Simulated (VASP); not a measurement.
# LiTi2P3 in VASP: further runs, part 3 of 3

VASP 6.6.1. Earlier steps stand in the parts before.

## Step 6: Single point, PBE

This run uses another cell than the first one, of 16.35 Å³/atom.

INCAR

```
SYSTEM = LiTi2P3
PREC = Accurate ; ENCUT = 520
EDIFF = 1E-7 ; ISMEAR = 0
SIGMA = 0.1 ; LREAL = .FALSE.
LASPH = .TRUE. ; NELM = 80
ALGO = Normal ; ISIF = 2
LWAVE = .FALSE. ; LCHARG = .FALSE.
GGA = PE ; NBANDS = 30
```

KPOINTS

```
Automatic mesh
0
G
  12 12 4
  0 0 0
```

POSCAR

```
LiTi2P3
1.0
    3.5162363154      0.0000000000      0.0000000000
   -1.7581181577      3.0451499748      0.0000000000
    0.0000000000      0.0000000000      9.1629189473
Li Ti P
1 2 3
Direct
    0.0000000000      0.0000000000      0.0000000000
    0.3333333333      0.6666666667      0.3376851520
    0.6666666667      0.3333333333      0.6623148480
    0.3333333333      0.6666666667      0.8151369958
    0.6666666667      0.3333333333      0.1848630042
    0.0000000000      0.0000000000      0.5000000000
```

Potentials or basis: VASP PAW PBE potentials, release 64 (Li_sv, Ti_sv, P).

The run is started by

```console
$ cat potpaw_PBE.64/Li_sv/POTCAR potpaw_PBE.64/Ti_sv/POTCAR potpaw_PBE.64/P/POTCAR > POTCAR
$ mpirun -np 1 vasp_std > vasp.out
```

Wall time 2.3 min (1 thread of Intel Xeon 6975P-C (Granite Rapids), shared host); peak memory 0.33 GiB.

The run converged. Its results:

| Item | Value |
| --- | --- |
| Free energy | -38.8349 eV |
| Largest force | 0.005 eV/Å |
| Band gap on the k mesh | zero (bands 21 and 22 overlap by 0.90 eV) |

Forces on the atoms (eV/Å):
```
Li   0.000  0.000  0.000
Ti   0.000  0.000  0.004
Ti   0.000  0.000 -0.004
P    0.000  0.000  0.005
P    0.000  0.000 -0.005
P    0.000  0.000  0.000
```

Levels at points of the mesh, in eV from the Fermi level:
| k point | band 17 | band 18 | band 19 | band 20 | band 21 | band 22 | band 23 | band 24 | band 25 | band 26 |
| --- | --- | --- | --- | --- | --- | --- | --- | --- | --- | --- |
| (0.00, 0.00, 0.00) | -1.24 | -1.24 | 0.22 | 0.22 | 0.53 | 0.62 | 0.98 | 0.98 | 1.34 | 1.34 |
| (0.50, 0.00, 0.00) | -2.63 | -2.02 | -1.28 | -1.18 | -0.73 | -0.37 | 0.90 | 1.60 | 1.70 | 2.00 |
| (0.00, 0.00, 0.50) | -1.22 | -1.22 | -0.83 | 0.22 | 0.22 | 0.99 | 0.99 | 1.27 | 1.27 | 1.35 |
| (0.50, 0.00, 0.50) | -2.61 | -2.50 | -1.36 | -1.19 | -0.48 | -0.16 | 0.71 | 1.61 | 1.66 | 2.03 |

Caveat: the cutoff is under 1.25 times the usual one of these potentials, so pressure, stress and relaxed cells hold a basis-set (Pulay) error.

## Step 7: Single point, PBE

INCAR

```
SYSTEM = LiTi2P3
PREC = Accurate
ENCUT = 520
EDIFF = 1E-6
ISMEAR = 0
SIGMA = 0.2
LREAL = .FALSE.
LASPH = .TRUE.
NELM = 60
ALGO = Normal
ISIF = 2
LWAVE = .FALSE.
LCHARG = .TRUE.
GGA = PE
LELF = .TRUE.
LVHAR = .TRUE.
NBANDS = 54
```

KPOINTS

```
Automatic mesh
0
G
  6 6 2
  0 0 0
```

POSCAR

```
LiTi2P3
1.0
    3.5169408121      0.0005867245     -0.0014424725
   -1.7579699986      3.0456348167      0.0011876653
   -0.0080782418      0.0032460798     18.2966706687
Li Ti P
2 4 6
Direct
   -0.0000857273     -0.0000337625      0.4999961151
    0.0000816864      0.0000065966      0.0000095500
    0.3330088689      0.6666008755      0.1691536516
    0.3331374506      0.6671247428      0.6691486608
    0.6669434507      0.3329786303      0.3308357754
    0.6669446726      0.3333134030      0.8308527472
    0.3336372699      0.6662191851      0.4075159963
    0.3336984341      0.6665907924      0.9075310563
    0.6662802933      0.3334326336      0.0924753501
    0.6663650218      0.3337842912      0.5924749749
    0.9999280422     -0.0002448903      0.2500035062
    0.0000605367      1.0002275022      0.7500026158
```

The run is started by

```console
$ cat potpaw_PBE.64/Li_sv/POTCAR potpaw_PBE.64/Ti_sv/POTCAR potpaw_PBE.64/P/POTCAR > POTCAR
$ mpirun -np 1 vasp_std > vasp.out
```

Run time: 7.2 min. Hardware: 1 thread of Intel Xeon 6975P-C (Granite Rapids), shared host; peak memory 0.52 GiB.

It converged, with:

```yaml
Free_energy: -77.7224 eV
Largest_force: 0.003 eV/Å
Band_gap_on_the_k_mesh: zero (bands 42 and 43 overlap by 0.90 eV)
```

Forces in eV/Å, atoms in the order of the input:
```
Li   0.000  0.000  0.000
Li   0.000  0.000  0.000
Ti   0.001  0.000  0.000
Ti   0.002 -0.002  0.001
Ti  -0.002  0.000  0.001
Ti  -0.001  0.001  0.000
P    0.000  0.001 -0.003
P    0.001  0.000 -0.003
P    0.001 -0.001  0.003
P    0.000  0.000  0.002
P    0.001  0.001 -0.002
P    0.000  0.000  0.000
```

Levels at points of the mesh, in eV from the Fermi level:
```csv
k point,band 39,band 40,band 41,band 42,band 43,band 44,band 45,band 46
"(0.00, 0.00, 0.00)",0.28,0.28,0.28,0.59,0.72,1.07,1.07,1.08
"(0.50, 0.00, 0.00)",-1.10,-1.10,-0.66,-0.41,-0.30,-0.10,0.81,0.99
"(0.00, 0.50, 0.00)",-1.11,-1.10,-0.66,-0.41,-0.30,-0.10,0.81,0.99
"(0.50, 0.50, 0.00)",-1.11,-1.10,-0.66,-0.41,-0.31,-0.09,0.81,0.99
"(0.00, 0.00, 0.50)",0.28,0.28,0.28,0.28,1.07,1.07,1.07,1.07
"(0.50, 0.00, 0.50)",-1.16,-1.16,-0.52,-0.52,-0.20,-0.20,0.90,0.90
"(0.00, 0.50, 0.50)",-1.16,-1.16,-0.52,-0.52,-0.20,-0.19,0.90,0.90
"(0.50, 0.50, 0.50)",-1.16,-1.16,-0.52,-0.52,-0.19,-0.19,0.90,0.90
```

Caveat: the cutoff is under 1.25 times the usual one of these potentials, so pressure, stress and relaxed cells hold a basis-set (Pulay) error.

## Step 8: The runs side by side

| task | cell | k mesh | cutoff (eV) | smearing | gap on the mesh (eV) | largest force (eV/Å) |
| --- | --- | --- | --- | --- | --- | --- |
| single point | a = 3.478, b = 3.478, c = 8.594 Å, angles 90.0, 90.0, 120.0°, 6 atoms, atomic positions A | 6 × 6 × 2 | 520 | gaussian 0.1 eV | none | 0.41 |
| single point | a = 3.512, b = 3.512, c = 9.169 Å, angles 90.0, 90.0, 120.0°, 6 atoms, atomic positions B | 6 × 6 × 2 | 520 | gaussian 0.1 eV | none | 0.02 |
| relaxation of cell and atoms | relaxed from a = 3.478, b = 3.478, c = 8.594 Å, angles 90.0, 90.0, 120.0°, 6 atoms, atomic positions A | 6 × 6 × 2 | 600 | gaussian 0.1 eV | none | 0.02 |
| single point | a = 3.516, b = 3.516, c = 18.326 Å, angles 90.0, 90.0, 120.0°, 12 atoms, atomic positions C | 6 × 6 × 2 | 520 | gaussian 0.2 eV | none | 0.06 |
| single point | a = 3.516, b = 3.516, c = 9.163 Å, angles 90.0, 90.0, 120.0°, 6 atoms, atomic positions D | 12 × 12 × 4 | 520 | gaussian 0.1 eV | none | 0.01 |
| single point | a = 3.517, b = 3.517, c = 18.297 Å, angles 90.0, 90.0, 120.0°, 12 atoms, atomic positions E | 6 × 6 × 2 | 520 | gaussian 0.2 eV | none | - |

Alike in all rows: level PBE; potentials or basis VASP PAW PBE potentials, release 64 (Li_sv, Ti_sv, P); no spin polarisation.

Caveats: some runs use coarse meshes; the cutoff is under 1.25 times the usual one of these potentials, so pressure, stress and relaxed cells hold a basis-set (Pulay) error.

Total energies depend on the potentials used, so only differences within one code and one set of settings carry meaning.
